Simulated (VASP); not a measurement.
# Al16As16H (a cell with a defect) in VASP: a series of runs, part 2 of 2

VASP 6.6.1. Earlier steps stand in the parts before.

## (3) Relaxation of the atoms, PBE (with an interstitial atom)

INCAR reads:

```
SYSTEM = Al16As16H
ALGO = Normal
EDIFF = 1E-7
EDIFFG = -0.025
ENCUT = 520
GGA = PE
IBRION = 2
ISIF = 2
ISMEAR = 0
KPAR = 4
LASPH = .TRUE.
LCHARG = .FALSE.
LREAL = Auto
LWAVE = .FALSE.
NELECT = 128.0
NELM = 100
NSW = 65
PREC = Accurate
SIGMA = 0.01
```

KPOINTS reads:

```
k-points
0
G
  3 3 3
  0 0 0
```

POSCAR reads:

```
Al16As16H
1.0
   -5.7279123196      5.7279123196     -5.7279123196
   -5.7279123196     -5.7279123196      5.7279123196
    5.7279123196      5.7279123196      5.7279123196
Al As H
16 16 1
Direct
    0.7507400955      0.7507400955      0.5022980406
    0.5015579451      0.0000000000      0.4992599045
    0.4984420549      0.7477019594      0.7484420549
    0.2426007730      0.2426007730      0.4926007730
    0.2492599045      0.0000000000      0.7515579451
    0.2522980406      0.7507400955      0.0007400955
    0.0000000000      0.5015579451      0.4992599045
    0.0000000000      0.2492599045      0.7515579451
    0.0000000000      0.0000000000      0.0073992270
    0.0000000000      0.7573992270      0.2500000000
    0.7477019594      0.4984420549      0.7484420549
    0.7507400955      0.2522980406      0.0007400955
    0.7573992270      0.0000000000      0.2500000000
    0.4984420549      0.4984420549     -0.0022980406
    0.5015579451      0.2492599045      0.2500000000
    0.2492599045      0.5015579451      0.2500000000
    0.0000000000      0.0000000000      0.7537404076
    0.7500000000      0.2500000000      0.7500000000
    0.7472541017      0.0000000000     -0.0027458983
    0.4962595924      0.4962595924      0.7462595924
    0.5000000000      0.2500000000      0.0000000000
    0.5037404076      0.0000000000      0.2500000000
    0.2500000000      0.7500000000      0.7500000000
    0.2500000000      0.5000000000      0.0000000000
    0.2527458983      0.2527458983      0.2500000000
    0.2527458983      0.0000000000      0.5027458983
    0.0000000000      0.7472541017     -0.0027458983
    0.0000000000      0.5037404076      0.2500000000
    0.0000000000      0.2527458983      0.5027458983
    0.7472541017      0.7472541017      0.2500000000
    0.7500000000      0.5000000000      0.5000000000
    0.5000000000      0.7500000000      0.5000000000
    0.0000000000      0.0000000000      0.2500000000
```

Potentials or basis: VASP PAW PBE potentials, release 64 (Al, As, H).

The run is started by

```console
$ cat potpaw_PBE.64/Al/POTCAR potpaw_PBE.64/As/POTCAR potpaw_PBE.64/H/POTCAR > POTCAR
$ mpirun -np 4 vasp_std > vasp.out
```

OUTCAR:

```text
SYSTEM = Al16As16H
   EDIFF = 1E-7
   EDIFFG = -0.025
   ENCUT = 520
   GGA = PE
   IBRION = 2
   ISIF = 2
   ISMEAR = 0
   LASPH = .TRUE.
   LREAL = Auto
   NELECT = 128.0
   NELM = 100
   NSW = 65
   PREC = Accurate

 ion  position               nearest neighbor table
   1  0.751  0.751  0.502-  32 2.48  31 2.48  30 2.48  17 2.48
   2  0.502  0.000  0.499-  18 2.48  32 2.48  26 2.48  22 2.48
   3  0.498  0.748  0.748-  23 2.48  32 2.48  19 2.48  20 2.48
   4  0.243  0.243  0.493-  26 2.48  29 2.48  25 2.48  20 2.52
   5  0.249  0.000  0.752-  21 2.48  23 2.48  26 2.48  17 2.48
   6  0.252  0.751  0.001-  23 2.48  24 2.48  27 2.48  22 2.48
[... 24 lines left out ...]
  31  0.750  0.500  0.500-   1 2.48   7 2.48  15 2.48  11 2.48
  32  0.500  0.750  0.500-   1 2.48   2 2.48  16 2.48   3 2.48
  33  0.000  0.000  0.250-

  LATTYP: Found a body centered cubic cell.
 ALAT       =    11.4558246392

  Lattice vectors:

 A1 = (  -5.7279123196,   5.7279123196,  -5.7279123196)
 A2 = (  -5.7279123196,  -5.7279123196,   5.7279123196)
 A3 = (   5.7279123196,   5.7279123196,   5.7279123196)

Analysis of symmetry for initial positions (statically):
=====================================================================
 Subroutine PRICEL returns:
 Original cell was already a primitive cell.

 Routine SETGRP: Setting up the symmetry group for a
 body centered cubic supercell.

 Subroutine GETGRP returns: Found 24 space group operations
 (whereof  6 operations were pure point group operations)
 out of a pool of 48 trial point group operations.

The static configuration has the point symmetry C_3v.
 The point group associated with its full space group is T_d .

Analysis of symmetry for dynamics (positions and initial velocities):
=====================================================================
[... 176 lines left out ...]
   LORBIT       =      0    0 simple, 1 ext, 2 COOP (PROOUT), +10 PAW based schemes
   GGA     = PE    functional components
   LHFCALC =     F    Hartree Fock is set to
   AEXX    =    0.0000 exact exchange contribution
   IVDW    =     0    specifies the selected vdW correction
   LEPSILON=     F    determine dielectric tensor
   LRPA    =     F    only Hartree local field effects (RPA)
 conjugate gradient relaxation of ions
 non-spin polarized calculation
 Gauss-broadening in eV      SIGMA  =   0.01
  energy-cutoff  :      520.00
  volume of cell :      751.71
 maximum number of plane-waves:     20250
 NGX is ok and might be reduce to    80

--------------------------------------- Ionic step        1  -------------------------------------------

 number of electron     128.0000001 magnetization

 Free energy of the ion-electron system (eV)
  ---------------------------------------------------
  ext. energy  EPLUGINS =         0.00000000
  ---------------------------------------------------
  free energy    TOTEN  =      -155.11930648 eV

  energy without entropy =     -155.11570937  energy(sigma->0) =     -155.11750793

------------------------ aborting loop because EDIFF is reached ----------------------------------------

  FORCE on cell =-STRESS in cart. coord.  units (eV):
  Direction    XX          YY          ZZ          XY          YZ          ZX
  --------------------------------------------------------------------------------------
  -------------------------------------------------------------------------------------
  Total       -7.4037025     -7.4037025     -7.4037025      0.0000000      0.0000000      0.0000000
  in kB      -15.7801261    -15.7801261    -15.7801261      0.0000000      0.0000000      0.0000000
  external PRESSURE =     -15.7801261 kB  Pullay stress =       0.0000000 kB
[... 389 lines left out ...]
--------------------------------------- Ionic step        7  -------------------------------------------

 number of electron     128.0000002 magnetization

 Free energy of the ion-electron system (eV)
  ---------------------------------------------------
  ext. energy  EPLUGINS =         0.00000000
  ---------------------------------------------------
  free energy    TOTEN  =      -155.14028304 eV

  energy without entropy =     -155.13671014  energy(sigma->0) =     -155.13849659

 E-fermi :   3.3864     XC(G=0):  -8.9147

 val. band max:        3.3837502273   @ k =   0.3333   0.0000   0.0000
 cond. band min:       3.5178383505   @ k =  -0.3333   0.3333   0.3333
 fundamental gap:      0.1340881232
 Fermi energy:         3.3863820103

 k-point     1 :       0.0000    0.0000    0.0000
  band No.  band energies     occupation
      1      -8.1051      2.00000
      2      -6.8790      2.00000
      3      -6.8659      2.00000
      4      -6.8659      2.00000
      5      -6.8573      2.00000
      6      -6.8573      2.00000
[... 305 lines left out ...]
     75       6.7019      0.00000
     76       6.8382      0.00000
 [bands above 76 left out]

------------------------ aborting loop because EDIFF is reached ----------------------------------------

  FORCE on cell =-STRESS in cart. coord.  units (eV):
  Direction    XX          YY          ZZ          XY          YZ          ZX
  --------------------------------------------------------------------------------------
  -------------------------------------------------------------------------------------
  Total       -7.5567569     -7.5567569     -7.5567569      0.0000000     -0.0000000     -0.0000000
  in kB      -16.1063436    -16.1063436    -16.1063436      0.0000000     -0.0000000     -0.0000000
  external PRESSURE =     -16.1063436 kB  Pullay stress =       0.0000000 kB
[... 48 lines left out ...]
  FREE ENERGIE OF THE ION-ELECTRON SYSTEM (eV)
  ---------------------------------------------------
  free  energy   TOTEN  =      -155.1402830409 eV

  energy  without entropy=     -155.1367101440  energy(sigma->0) =     -155.13849659

 reached required accuracy - stopping structural energy minimisation
```

Wall time 9.8 min (4 MPI ranks of Intel Xeon Platinum 8559C (Emerald Rapids), shared host); peak memory 1.2 GiB.

Results:

| Item | Value |
| --- | --- |
| Free energy | -155.1403 eV |
| Energy gained by relaxing | 0.6 meV/atom |
| Ionic steps | 7 |
| Largest force after relaxing | 0.017 eV/Å |

Forces on the atoms (eV/Å):
```
Al   0.001  0.003  0.003
Al  -0.003  0.001 -0.003
Al   0.003 -0.001 -0.003
Al   0.008 -0.008 -0.008
Al   0.003  0.001  0.003
Al  -0.003  0.003 -0.001
Al  -0.003 -0.003  0.001
Al   0.003  0.003  0.001
Al   0.008  0.008  0.008
Al  -0.008 -0.008  0.008
Al   0.003 -0.003 -0.001
Al  -0.003 -0.001  0.003
Al  -0.008  0.008 -0.008
Al   0.001 -0.003 -0.003
Al  -0.001  0.003 -0.003
Al  -0.001 -0.003  0.003
As  -0.008 -0.008 -0.008
As   0.000  0.000  0.000
As   0.000  0.017  0.000
As  -0.008  0.008  0.008
As   0.000  0.000  0.000
As   0.008 -0.008  0.008
As   0.000  0.000  0.000
As   0.000  0.000  0.000
As   0.017  0.000  0.000
As   0.000 -0.017  0.000
As   0.000  0.000  0.017
As   0.008  0.008 -0.008
As   0.000  0.000 -0.017
As  -0.017  0.000  0.000
As   0.000  0.000  0.000
As   0.000  0.000  0.000
H    0.000  0.000  0.000
```

The path:
```csv
step,energy change (eV),largest force (eV/Å),pressure (GPa)
1,0.0000,0.1786,-1.58
2,-0.0066,0.1199,-1.58
3,-0.0113,0.0666,-1.58
4,-0.0151,0.0669,-1.58
5,-0.0196,0.0567,-1.59
6,-0.0199,0.0563,-1.59
7,-0.0210,0.0169,-1.61
```

Final structure:
```yaml
crystal:
  lattice:
    - [-5.72791, 5.72791, -5.72791]
    - [-5.72791, -5.72791, 5.72791]
    - [5.72791, 5.72791, 5.72791]
  atoms:
    - { symbol: Al, position: [0.75123, 0.75123, 0.50370] }
    - { symbol: Al, position: [0.50247, 0.00000, 0.49877] }
    - { symbol: Al, position: [0.49753, 0.74630, 0.74753] }
    - { symbol: Al, position: [0.23752, 0.23752, 0.48752] }
    - { symbol: Al, position: [0.24877, 0.00000, 0.75247] }
    - { symbol: Al, position: [0.25370, 0.75123, 0.00123] }
    - { symbol: Al, position: [0.00000, 0.50247, 0.49877] }
    - { symbol: Al, position: [0.00000, 0.24877, 0.75247] }
    - { symbol: Al, position: [0.00000, 0.00000, 0.01248] }
    - { symbol: Al, position: [0.00000, 0.76248, 0.25000] }
    - { symbol: Al, position: [0.74630, 0.49753, 0.74753] }
    - { symbol: Al, position: [0.75123, 0.25370, 0.00123] }
    - { symbol: Al, position: [0.76248, 0.00000, 0.25000] }
    - { symbol: Al, position: [0.49753, 0.49753, 0.99630] }
    - { symbol: Al, position: [0.50247, 0.24877, 0.25000] }
    - { symbol: Al, position: [0.24877, 0.50247, 0.25000] }
    - { symbol: As, position: [0.00000, 0.00000, 0.75640] }
    - { symbol: As, position: [0.75000, 0.25000, 0.75000] }
    - { symbol: As, position: [0.74547, 0.00000, 0.99547] }
    - { symbol: As, position: [0.49360, 0.49360, 0.74360] }
    - { symbol: As, position: [0.50000, 0.25000, 0.00000] }
    - { symbol: As, position: [0.50640, 0.00000, 0.25000] }
    - { symbol: As, position: [0.25000, 0.75000, 0.75000] }
    - { symbol: As, position: [0.25000, 0.50000, 0.00000] }
    - { symbol: As, position: [0.25453, 0.25453, 0.25000] }
    - { symbol: As, position: [0.25453, 0.00000, 0.50453] }
    - { symbol: As, position: [0.00000, 0.74547, 0.99547] }
    - { symbol: As, position: [0.00000, 0.50640, 0.25000] }
    - { symbol: As, position: [0.00000, 0.25453, 0.50453] }
    - { symbol: As, position: [0.74547, 0.74547, 0.25000] }
    - { symbol: As, position: [0.75000, 0.50000, 0.50000] }
    - { symbol: As, position: [0.50000, 0.75000, 0.50000] }
    - { symbol: H, position: [0.00000, 0.00000, 0.25000] }
```

Caveat: the cell carries a net charge on a neutralising background, which shifts energy and pressure; the cell differs from its parent crystal (with an interstitial atom); the cell is charged against a uniform background, so pressure and absolute levels hang on convention.

## (4) Single point, PBE, collinear spin

INCAR reads:

```
SYSTEM = Al16As16H
PREC     = Accurate       ! precision mode
ENCUT    = 520            ! plane-wave cutoff, eV
EDIFF    = 1E-6           ! SCF threshold, eV
ISMEAR   = 0              ! smearing method
SIGMA    = 0.01           ! smearing width, eV
LREAL    = Auto         
LASPH    = .TRUE.         ! aspherical terms in the spheres
NELM     = 150            ! most SCF steps
ALGO     = Normal         ! electronic algorithm
ISIF     = 2              ! what is computed and relaxed
LWAVE    = .FALSE.        ! write WAVECAR
LCHARG   = .FALSE.        ! write CHGCAR
ISPIN    = 2              ! spin polarisation
MAGMOM   = 0 0 0 0.091 0 0 0 0 0.091 0.091 0 0 0.091 0 0 0 0 0 0.091 0 0 0 0 0 0.091 0.091 0.091 0 0.091 0.091 0 0 0.091 ! initial moments
LORBIT   = 11             ! projections on sites
GGA      = PE             ! functional
NBANDS   = 90             ! bands
```

KPOINTS reads:

```
regular mesh
0
G
  2 2 2
  0 0 0
```

POSCAR reads:

```
Al16As16H
1.0
    5.7279123210      5.7279123210      5.7279123210
   -5.7279123210      5.7279123210     -5.7279123210
   -5.7279123210     -5.7279123210      5.7279123210
Al As H
16 16 1
Direct
    0.5024884313      0.7507540663      0.7507540663
    0.4992459337      0.5017343650      0.0000000000
    0.7482656350      0.4982656350      0.7475115687
    0.4912462567      0.2412462567      0.2412462567
    0.7517343650      0.2492459337      0.0000000000
    0.0007540663      0.2524884313      0.7507540663
    0.4992459337      0.0000000000      0.5017343650
    0.7517343650      0.0000000000      0.2492459337
    0.0087537433      0.0000000000      0.0000000000
    0.2500000000      0.0000000000      0.7587537433
    0.7482656350      0.7475115687      0.4982656350
    0.0007540663      0.7507540663      0.2524884313
    0.2500000000      0.7587537433      0.0000000000
   -0.0024884313      0.4982656350      0.4982656350
    0.2500000000      0.5017343650      0.2492459337
    0.2500000000      0.2492459337      0.5017343650
    0.7544658993      0.0000000000      0.0000000000
    0.7500000000      0.7500000000      0.2500000000
   -0.0032352168      0.7467647832      0.0000000000
    0.7455341007      0.4955341007      0.4955341007
    0.0000000000      0.5000000000      0.2500000000
    0.2500000000      0.5044658993      0.0000000000
    0.7500000000      0.2500000000      0.7500000000
    0.0000000000      0.2500000000      0.5000000000
    0.2500000000      0.2532352168      0.2532352168
    0.5032352168      0.2532352168      0.0000000000
   -0.0032352168      0.0000000000      0.7467647832
    0.2500000000      0.0000000000      0.5044658993
    0.5032352168      0.0000000000      0.2532352168
    0.2500000000      0.7467647832      0.7467647832
    0.5000000000      0.7500000000      0.5000000000
    0.5000000000      0.5000000000      0.7500000000
    0.2500000000      0.0000000000      0.0000000000
```

Potentials or basis: VASP PAW PBE potentials, release 64 (Al, As, H).

The run is started by

```console
$ cat potpaw_PBE.64/Al/POTCAR potpaw_PBE.64/As/POTCAR potpaw_PBE.64/H/POTCAR > POTCAR
$ mpirun -np 1 vasp_std > vasp.out
```

OUTCAR:

```text
SYSTEM = Al16As16H
   PREC = Accurate
   ENCUT = 520
   EDIFF = 1E-6
   ISMEAR = 0
   LREAL = Auto
   LASPH = .TRUE.
   NELM = 150
   ISIF = 2
   ISPIN = 2
   LORBIT = 11
   GGA = PE

 ion  position               nearest neighbor table
   1  0.502  0.751  0.751-  31 2.48  32 2.48  30 2.48  17 2.48
   2  0.499  0.502  0.000-  18 2.48  32 2.48  26 2.48  22 2.48
   3  0.748  0.498  0.748-  23 2.48  32 2.48  19 2.48  20 2.48
   4  0.491  0.241  0.241-  25 2.48  26 2.48  29 2.48  20 2.52
   5  0.752  0.249  0.000-  21 2.48  23 2.48  26 2.48  17 2.48
   6  0.001  0.252  0.751-  23 2.48  24 2.48  27 2.48  22 2.48
[... 24 lines left out ...]
  31  0.500  0.750  0.500-   1 2.48  15 2.48   7 2.48  11 2.48
  32  0.500  0.500  0.750-   1 2.48   2 2.48  16 2.48   3 2.48
  33  0.250  0.000  0.000-

  LATTYP: Found a body centered cubic cell.
 ALAT       =    11.4558246420

[... 751 lines left out ...]
     -5.74217     -2.84970      2.85834        -0.005829      0.005829      0.004044
[... 25 lines left out ...]
     -4.29593      1.43198      4.29593         0.000000      0.000000     -0.000000
      1.43198      1.43198      1.43198         0.000000      0.000000     -0.000000
 -----------------------------------------------------------------------------------
    total drift:                               -0.000002      0.000002      0.000002

  FREE ENERGIE OF THE ION-ELECTRON SYSTEM (eV)
  ---------------------------------------------------
  free  energy   TOTEN  =      -151.6823146252 eV

  energy  without entropy=     -151.6813498777  energy(sigma->0) =     -151.68183225

 total charge

# of ion       s       p       d       tot
------------------------------------------
    1        0.404   0.357   0.000   0.761
    2        0.404   0.357   0.000   0.761
    3        0.404   0.357   0.000   0.761
    4        0.400   0.352   0.000   0.752
    5        0.404   0.357   0.000   0.761
    6        0.404   0.357   0.000   0.761
[... 25 lines left out ...]
   32        1.195   1.659   0.024   2.877
   33        0.433   0.006   0.000   0.439
--------------------------------------------------
tot         26.014  32.151   0.378  58.544

 magnetization (x)

# of ion       s       p       d       tot
------------------------------------------
    1        0.000   0.002   0.000   0.002
    2        0.000   0.002   0.000   0.002
    3        0.000   0.002   0.000   0.002
    4        0.002  -0.002   0.000   0.001
    5        0.000   0.002   0.000   0.002
    6        0.000   0.002   0.000   0.002
[... 25 lines left out ...]
   32        0.000   0.009   0.000   0.009
   33        0.190   0.001   0.000   0.191
--------------------------------------------------
tot          0.211   0.260   0.004   0.474
```

It took 10 min on 1 thread of Intel Xeon Platinum 8488C (Sapphire Rapids), shared host; peak memory 1.5 GiB.

Results:

```yaml
Free_energy: -151.6823 eV
Pressure: 0.2 GPa
Largest_force: 0.010 eV/Å
Band_gap_on_the_k_mesh: zero (filled and empty bands touch)
Net_moment: 1.00 μB per cell
Site_moments: Al +0.00; As +0.01, +0.03 (each value once); H +0.19 μB
Valence_electrons_inside_the_program's_atomic_spheres: Al 0.76, 0.75 (each value once); As 2.87, 2.88 (each value once); H 0.44
```

Forces in eV/Å, atoms in the order of the input:
```
Al  -0.004  0.006  0.006
Al  -0.006 -0.004 -0.006
Al   0.006  0.004 -0.006
Al   0.006 -0.006 -0.006
Al   0.006 -0.004  0.006
Al  -0.006  0.006  0.004
Al  -0.006 -0.006 -0.004
Al   0.006  0.006 -0.004
Al   0.006  0.006  0.006
Al  -0.006 -0.006  0.006
Al   0.006 -0.006  0.004
Al  -0.006  0.004  0.006
Al  -0.006  0.006 -0.006
Al  -0.004 -0.006 -0.006
Al   0.004  0.006 -0.006
Al   0.004 -0.006  0.006
As  -0.004 -0.004 -0.004
As   0.000  0.000  0.000
As   0.000  0.002  0.000
As  -0.004  0.004  0.004
As   0.000  0.000  0.000
As   0.004 -0.004  0.004
As   0.000  0.000  0.000
As   0.000  0.000  0.000
As   0.002  0.000  0.000
As   0.000 -0.002  0.000
As   0.000  0.000  0.002
As   0.004  0.004 -0.004
As   0.000  0.000 -0.002
As  -0.002  0.000  0.000
As   0.000  0.000  0.000
As   0.000  0.000  0.000
H    0.000  0.000  0.000
```

Levels at points of the mesh, in eV from the Fermi level:
Spin up:
```
           k point  band 63  band 64  band 65  band 66  band 67  band 68
(0.00, 0.00, 0.00)    -0.03    -0.03    -0.03     1.50     1.50     1.72
(0.50, 0.00, 0.00)    -0.42    -0.20    -0.18     2.22     2.37     2.77
(0.50, 0.50, 0.50)    -0.79    -0.79    -0.43     1.97     1.97     1.97
```
Spin down:
| k point | band 62 | band 63 | band 64 | band 65 | band 66 | band 67 |
| --- | --- | --- | --- | --- | --- | --- |
| (0.00, 0.00, 0.00) | -0.34 | 0.00 | 0.00 | 0.00 | 1.51 | 1.51 |
| (0.50, 0.00, 0.00) | -0.97 | -0.18 | -0.15 | 0.23 | 2.23 | 2.39 |
| (0.50, 0.50, 0.50) | -0.77 | -0.77 | -0.77 | 0.30 | 1.98 | 1.98 |

Caveat: the k points lie up to 0.39 Å⁻¹ apart.

The gap in the log of VASP goes by the Fermi energy; the results here count the filled bands.